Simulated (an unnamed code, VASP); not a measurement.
## HfOs: VASP beside the unnamed code

```
CELL_PARAMETERS angstrom
3.23900 0.03239 0.03239
0.03239 3.23900 0.03239
0.03239 0.03239 3.23900
ATOMIC_POSITIONS crystal
Hf 0.00000 0.00000 0.00000
Os 0.50000 0.50000 0.50000
```

Change from the starting cell: equal xy, yz and zx shear strains of +2 %, crystal datasets.

Alike in both runs: task electric field gradients; functional PBEsol; k mesh 10 × 10 × 10; occupations fermi-dirac, width 0.05 eV; no spin polarisation.

|  | VASP | unnamed code |
| --- | --- | --- |
| version | VASP 6.6.1 | unnamed code |
| potentials or method | VASP PAW PBE potentials, release 64 (Hf_pv, Os), cutoff 520 eV | all-electron PAW with datasets made for the crystal, scalar-relativistic |

VASP gave:

* pressure (GPa): -4.3
* traceless stress, the component that is largest in VASP (GPa): -2.05
* size of Vzz on the site where it differs most (V/Å²): 1.3

Question: What did the unnamed code give for the same quantities?

Answer: Pressure (GPa): -3.3; traceless stress, the component that is largest in VASP (GPa): -2.09; size of Vzz on the site where it differs most (V/Å²): 10.5.

VASP's potentials were made for PBE, not for PBEsol. The unnamed code ran all-electron here, and VASP with PAW potentials.

Spin-orbit coupling is off throughout.

Time and hardware:

- unnamed code: 69 s of wall time on 1 thread of an Intel Xeon Platinum 8488C (Sapphire Rapids), started by `dft run input.yaml --threads 1 --pin off --max-ram 3072MiB --backend cpu --events-out ev --progress --plain --runs-dir out`.

Each run was timed once on a shared host, so it is rough. A run may also have computed things that aren't shown. The unnamed code was a development build. These times show the scale of the cost.
